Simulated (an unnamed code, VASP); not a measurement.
Two plane-wave programs on Cu3TeSe3Br

```
Te Br Se Cu
1.0
     3.84596    2.22047    3.62287
    -3.84596    2.22047    3.62287
     0.00000   -4.44094    3.62287
Te Br Se Cu
1 1 3 3
Direct
  0.25000 0.25000 0.25000
  0.57050 0.57050 0.57050
  0.97437 0.46562 0.97437
  0.97437 0.97437 0.46562
  0.46562 0.97437 0.97437
  0.76984 0.19811 0.76984
  0.76984 0.76984 0.19811
  0.19811 0.76984 0.76984
```

Alike in both runs: task single point; functional HSE06; k mesh 2 × 2 × 2; occupations fermi-dirac, width 0.0333 eV; no spin polarisation.

```csv
,VASP,unnamed code
version,VASP 6.6.1,unnamed code
potentials or method,"VASP PAW PBE potentials, release 64 (Te, Br, Se, Cu)",PAW plane waves
plane-wave cutoff (eV),520,420
valence electrons in the cell,64,128
```

VASP gave:

| Quantity | Value |
| --- | --- |
| gap on the k mesh at the Fermi level (eV) | 1.94 |
| pressure (GPa) | 1.9 |
| traceless stress, the component that is largest in VASP (GPa) | -0.34 |
| rms of the force components (eV/Å) | 0.189 |

Question: Estimate the unnamed code's values.

Answer: gap on the k mesh at the Fermi level (eV): 1.93; pressure (GPa): 2.2; traceless stress, the component that is largest in VASP (GPa): -0.36; rms of the force components (eV/Å): 0.205.

Atom by atom the forces differ by 0.017 eV/Å (rms over components). VASP's potentials hold 64 valence electrons a cell and the unnamed code's 128, so a difference there can come from the potentials and not from the codes. The unnamed code's warnings: stress exchange threshold loose, stress scf threshold loose, structure snapped to symmetry.

The k mesh is coarse, so the values compare programs but aren't converged. Neither program's run includes spin-orbit coupling.
